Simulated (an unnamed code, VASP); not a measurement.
# Ga3Bi2P in VASP and in the unnamed code

INCAR

```
SYSTEM = Ga3Bi2P
ALGO = Normal
EDIFF = 1E-7
ENCUT = 520
GGA = PE
ISIF = 2
ISMEAR = -1
LASPH = .TRUE.
LCHARG = .FALSE.
LREAL = .FALSE.
LWAVE = .FALSE.
NBANDS = 46
NELM = 100
PREC = Accurate
SIGMA = 0.02
```

KPOINTS

```
k-points
0
G
  8 8 8
  0 0 0
```

The input POSCAR:

```
Ga3Bi2P
1.0
   -2.1379680328      2.1379680328      9.1793354360
    2.1379680328     -2.1379680328      9.1793354360
    2.1379680328      2.1379680328     -9.1793354360
P Ga Bi
1 3 2
Direct
    0.0000000000      0.0000000000      0.0000000000
    0.5685181635      0.0685181635      0.5000000000
    0.2500000000      0.7500000000      0.5000000000
    0.9314818365      0.4314818365      0.5000000000
    0.6595784801      0.6595784801      0.0000000000
    0.3404215199      0.3404215199      0.0000000000
```

Input for the unnamed code:

```yaml
crystal:
  lattice:
    - [-2.1379680328, 2.1379680328, 9.179335436]
    - [2.1379680328, -2.1379680328, 9.179335436]
    - [2.1379680328, 2.1379680328, -9.179335436]
  atoms:
    - { symbol: P, position: [0.0, 0.0, 0.0] }
    - { symbol: Ga, position: [0.5685181635, 0.0685181635, 0.5] }
    - { symbol: Bi, position: [0.6595784801, 0.6595784801, 0.0] }
    - { symbol: Ga, position: [0.25, 0.75, 0.5] }
    - { symbol: Bi, position: [0.3404215199, 0.3404215199, 0.0] }
    - { symbol: Ga, position: [0.9314818365, 0.4314818365, 0.5] }
kpoints:
  mp_grid: { grid: [8, 8, 8] }
hamiltonian:
  xc: pbe
scf:
  occupations: { method: fermi_dirac, width: 0.02 }
  n_extra_bands: 5
output:
  forces: true
  stress: true
  eigenvalues: true
```

Alike in both runs: task single point; functional PBE; k mesh 8 × 8 × 8; occupations fermi-dirac, width 0.02 eV; no spin polarisation.

|  | VASP | unnamed code |
| --- | --- | --- |
| version | VASP 6.6.1 | unnamed code |
| potentials or method | VASP PAW PBE potentials, release 64 (P, Ga_d, Bi_d) | plane waves, PAW |
| plane-wave cutoff (eV) | 520 | 420 |
| valence electrons in the cell | 74 | 74 |

```csv
,VASP,unnamed code,unnamed code less VASP
pressure (GPa),1.5,1.5,-0.02
rms of the force components (eV/Å),0.011,0.011,+0.0001
```

Neither program's run includes spin-orbit coupling.

Run times:

|  | VASP | unnamed code |
| --- | --- | --- |
| wall time | not given | 22 s |
| run on | 1 core | 2 threads |
| processor | AMD EPYC 7R13 (Zen 3) | Arm Neoverse V1 |
| launch command | `mpirun -np 1 vasp_std > vasp.out` | `dft run input.yaml --threads 2 --pin off --max-ram 3686MiB --backend cpu --events-out ev --progress --plain --runs-dir out` |

Each time is that of a single run on a shared host, so it is rough. A time includes anything else that the run computed. The unnamed code was a development build. These times show the scale of the cost.
